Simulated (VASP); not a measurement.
A run of VASP 6.6.1 is set up as follows.

Contents of POSCAR:

```
Ce2VO4
1.0
    0.0000000000      3.8437309900      0.0000000000
    3.8437309900      0.0000000000      0.0000000000
    1.9218649900      1.9218649900     -6.1346546900
Ce O V
2 4 1
Direct
    0.3560000000      0.3560000000      0.2880000000
    0.6440000000      0.6440000000      0.7120000000
    0.5000000000      0.0000000000      0.0000000000
    0.0000000000      0.5000000000      0.0000000000
    0.1660000000      0.1660000000      0.6680000000
    0.8340000000      0.8340000000      0.3320000000
    0.0000000000      0.0000000000      0.0000000000
```

The input INCAR.step1:

```
PREC     = Accurate       # precision mode
ENCUT    = 800            # plane-wave cutoff, eV
ISMEAR   = -1             # smearing method
SIGMA    = 0.1            # smearing width, eV
LREAL    = F              # projectors in reciprocal space
LASPH    = T              # aspherical terms in the spheres
NELM     = 200            # most SCF steps
NBANDS   = 40             # bands
GGA      = PE             # functional
ALGO     = Normal         # electronic algorithm
EDIFF    = 1E-5           # SCF threshold, eV
LWAVE    = T              # write WAVECAR
LCHARG   = F              # write CHGCAR
GGA_COMPAT= F            
LMAXMIX  = 6              # l up to which the mixer works
```

The input INCAR.step2:

```
PREC     = Accurate       # precision mode
ENCUT    = 800            # plane-wave cutoff, eV
EDIFF    = 1E-6           # SCF threshold, eV
ISMEAR   = -1             # smearing method
SIGMA    = 0.1            # smearing width, eV
LREAL    = F              # projectors in reciprocal space
LASPH    = T              # aspherical terms in the spheres
NELM     = 200            # most SCF steps
ALGO     = Normal         # electronic algorithm
ISIF     = 2              # what is computed and relaxed
LWAVE    = F              # write WAVECAR
LCHARG   = F              # write CHGCAR
METAGGA  = R2SCAN         # meta-GGA
LMIXTAU  = T            
NBANDS   = 40             # bands
ISTART   = 1            
GGA_COMPAT= F            
LMAXMIX  = 6              # l up to which the mixer works
```

File KPOINTS:

```
Automatic mesh
0
Gamma
  5 5 5
```

Potentials or basis: VASP PAW PBE potentials, release 64 (Ce, O, V_sv).

Launch:

```sh
$ cat potpaw_PBE.64/Ce/POTCAR potpaw_PBE.64/O/POTCAR potpaw_PBE.64/V_sv/POTCAR > POTCAR
$ cp INCAR.step1 INCAR
$ mpirun -np 1 vasp_std > vasp.out
$ cp INCAR.step2 INCAR
$ mpirun -np 1 vasp_std > vasp.out
```

Question: What does it give for the pressure?

Answer: -3.0 GPa.

Question: What does it give for the band gap on the k mesh?

Answer: Zero (an odd number of electrons rules out a gap without spin polarisation).

Question: Estimate the largest force.

Answer: 0.832 eV/Å.

Stress tensor (GPa, compression positive):
```
-3.65  0.00  0.00
 0.00 -3.65  0.00
 0.00  0.00 -1.60
```

Caveat: the PAW data sets were made with another functional, which shifts forces and pressure a little; spin-orbit coupling is left out, which moves the levels of the heavy elements; an odd number of electrons without spin polarisation forces a metal; a magnetic or distorted state may lie lower; the run has no spin polarisation; semilocal functionals describe open f shells poorly, which spoils levels, moments and volumes. With open d or f shells a metallic result of r2SCAN can be an artefact of self-interaction; +U or a hybrid may open a gap.

Cost: the r2SCAN single point behind this (7 atoms in its input) took 13 min of wall time on one MPI rank of Intel Xeon 8259CL. The host was shared with other jobs, which can slow a run.
